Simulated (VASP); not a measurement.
BeZn2Se3, 12 atoms in the cell. Symmetry: P31m, No. 157, trigonal system. Conventional cell: a = 6.777 Å, b = 6.777 Å, c = 6.445 Å, α = 90.00°, β = 90.00°, γ = 120.00°. Within 3.0 Å of Be (site symmetry 3) lie 4 Se at 2.25 to 2.30 Å. Zn (site symmetry m) has 4 Se at 2.44 to 2.47 Å within 3.2 Å. Zn (site symmetry 3m) has 4 Se at 2.48 to 2.53 Å within 3.3 Å. Within 3.0 Å of Se (site symmetry m) lie 2 Be at 2.30 Å and 2 Zn at 2.47 to 2.53 Å. Se (site symmetry 3) has 1 Be at 2.25 Å and 3 Zn at 2.44 Å within 3.0 Å. Within 3.2 Å of Se (site symmetry 3m) lie 4 Zn at 2.44 to 2.48 Å. 

| Property | Result |
| --- | --- |
| Program | VASP 6.6.1 |
| Task | single point |
| Functional | PBE |
| Potentials or basis | VASP PAW PBE potentials, release 64 (Be, Zn, Se) |
| Cutoff | 600 eV |
| k mesh | 3 × 3 × 4 |
| Occupations | gaussian, width 0.1 eV |
| Spin | no spin polarisation |
| Dipole correction | no |
| Further INCAR settings | ALGO = Normal; EDIFF = 1e-06; NBANDS = 56 |

Potentials or basis: VASP PAW PBE potentials, release 64 (Be, Zn, Se).

Command:

```sh
$ cat potpaw_PBE.64/Be/POTCAR potpaw_PBE.64/Zn/POTCAR potpaw_PBE.64/Se/POTCAR > POTCAR
$ mpirun -np 1 vasp_std > vasp.out
```

Hardware: 1 thread of Oxide Virtual Turin-like Processor (shared host).

Problem. How long does it take, and how much memory?

Solution. Run time: 5.8 min on 1 thread of Oxide Virtual Turin-like Processor (shared host), peak memory 0.45 GiB. Counts: scf iterations 16, k points 10.
